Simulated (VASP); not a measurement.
Input of a VASP 6.6.1 run:

INCAR

```
SYSTEM = Pt
ALGO = Fast
EDIFF = 1E-6
ENCUT = 520
GGA = PE
ISIF = 2
ISMEAR = 0
LASPH = .True.
LCHARG = .True.
LELF = .True.
LREAL = .False.
LVHAR = .True.
LWAVE = .False.
NBANDS = 11
NELM = 80
PREC = Accurate
SIGMA = 0.15
```

KPOINTS

```
k-points
0
Gamma
  20 20 20
  0 0 0
```

File POSCAR:

```
Pt
1.0
   -0.2977447067      1.7765434168      1.7765434168
    1.7765434168     -0.2977447067      1.7765434168
    1.7765434168      1.7765434168     -0.2977447067
Pt
1
Direct
    0.0000000000      0.0000000000      0.0000000000
```

Potentials or basis: VASP PAW PBE potentials, release 64 (Pt).

Run with:

```sh
$ cat potpaw_PBE.64/Pt/POTCAR > POTCAR
$ mpirun -np 1 vasp_std > vasp.out
```

Problem. What does it give for the pressure?

Solution. 55.5 GPa.

Problem. Estimate the band gap on the k mesh.

Solution. Zero (bands 5 and 6 overlap by 4.30 eV).

Stress tensor (GPa, compression positive):
```
55.51 18.29 18.29
18.29 55.51 18.29
18.29 18.29 55.51
```

Caveat: the cell stands under pressure; spin-orbit coupling is left out, which moves the levels of the heavy elements.

Run time: the PBE single point behind this took 1.8 min of wall time on one MPI rank of Intel Xeon Platinum 8259CL (Skylake/Cascade Lake). The host was shared with other jobs.
